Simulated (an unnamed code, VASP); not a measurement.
# MgCd3O4: VASP beside the unnamed code

The input INCAR:

```
SYSTEM = MgCd3O4
PREC = Accurate
ENCUT = 520
EDIFF = 1E-7
ISMEAR = 0
SIGMA = 0.1
LREAL = .False.
LASPH = .True.
NELM = 150
ALGO = Normal
ISIF = 2
LWAVE = .False.
LCHARG = .False.
ISPIN = 2
MAGMOM = 0 0 0 0 1 1 1 1
LORBIT = 11
GGA = PE
NBANDS = 45
```

File KPOINTS:

```
regular mesh
0
Gamma
  6 6 2
  0 0 0
```

The input POSCAR:

```
MgCd3O4
1.0
    3.5378538500      0.0000000000      0.0000000000
    0.0000000000      3.5378538500      0.0000000000
    0.0000000000      0.0000000000     10.0065617800
Mg Cd O
1 3 4
Direct
    0.5000000000      0.5000000000      0.0000000000
    0.0000000000      0.0000000000      0.7500000000
    0.0000000000      0.0000000000      0.2500000000
    0.5000000000      0.5000000000      0.5000000000
    0.0000000000      0.0000000000      0.0000000000
    0.5000000000      0.5000000000      0.2500000000
    0.0000000000      0.0000000000      0.5000000000
    0.5000000000      0.5000000000      0.7500000000
```

Input for the unnamed code:

```yaml
crystal:
  lattice:
    - [3.53785385, 0.0, 0.0]
    - [0.0, 3.53785385, 0.0]
    - [0.0, 0.0, 10.00656178]
  atoms:
    - { symbol: Mg, position: [0.5, 0.5, 0.0] }
    - { symbol: Cd, position: [0.0, 0.0, 0.75] }
    - { symbol: Cd, position: [0.0, 0.0, 0.25] }
    - { symbol: Cd, position: [0.5, 0.5, 0.5] }
    - { symbol: O, position: [0.0, 0.0, 0.0], spin: 1.0 }
    - { symbol: O, position: [0.5, 0.5, 0.25], spin: 1.0 }
    - { symbol: O, position: [0.0, 0.0, 0.5], spin: 1.0 }
    - { symbol: O, position: [0.5, 0.5, 0.75], spin: 1.0 }
basis:
  ecutwfc: 420
kpoints:
  mp_grid: { grid: [6, 6, 2] }
hamiltonian:
  xc: pbe
scf:
  occupations: { method: gaussian, width: 0.1 }
  lower_state_search: "off"
output:
  forces: true
  stress: true
  eigenvalues: true
  populations: true
magnetization:
  spin_polarized: true
```

Alike in both runs: task single point; functional PBE; k mesh 6 × 6 × 2; occupations gaussian, width 0.1 eV; collinear spin.

```csv
,VASP,unnamed code
version,VASP 6.6.1,unnamed code
potentials or method,"VASP PAW PBE potentials, release 64 (Mg, Cd, O)","scalar-relativistic, plane waves, PAW"
plane-wave cutoff (eV),520,420
valence electrons in the cell,62,94
```

|  | VASP | unnamed code | unnamed code less VASP |
| --- | --- | --- | --- |
| gap on the k mesh at the Fermi level (eV) | none | none | - |
| pressure (GPa) | -16.0 | -16.3 | -0.35 |
| rms of the force components (eV/Å) | 0.152 | 0.143 | -0.0081 |
| net moment per atom (μB) | 0.00 | 0.00 | 0.000 |

Atom by atom the forces differ by 0.008 eV/Å (rms over components). A gap of «none» marks a metal or a gap that the smearing closes. VASP's potentials hold 62 valence electrons a cell and the unnamed code's 94, so a difference there can come from the potentials and not from the codes. The unnamed code's warnings: seeded moment not kept.

Time and hardware:

- unnamed code: 26 s of wall time on 1 thread of an AMD EPYC 7R43 (Zen 3), started by `dft run input.yaml --threads 1 --pin off --max-ram 2560MiB --backend cpu --events-out ev --progress --plain --runs-dir out`.

Each run was timed once on a shared host, so it is rough. A time includes anything else that the run computed. The unnamed code was a development build. These times show the scale of the cost.
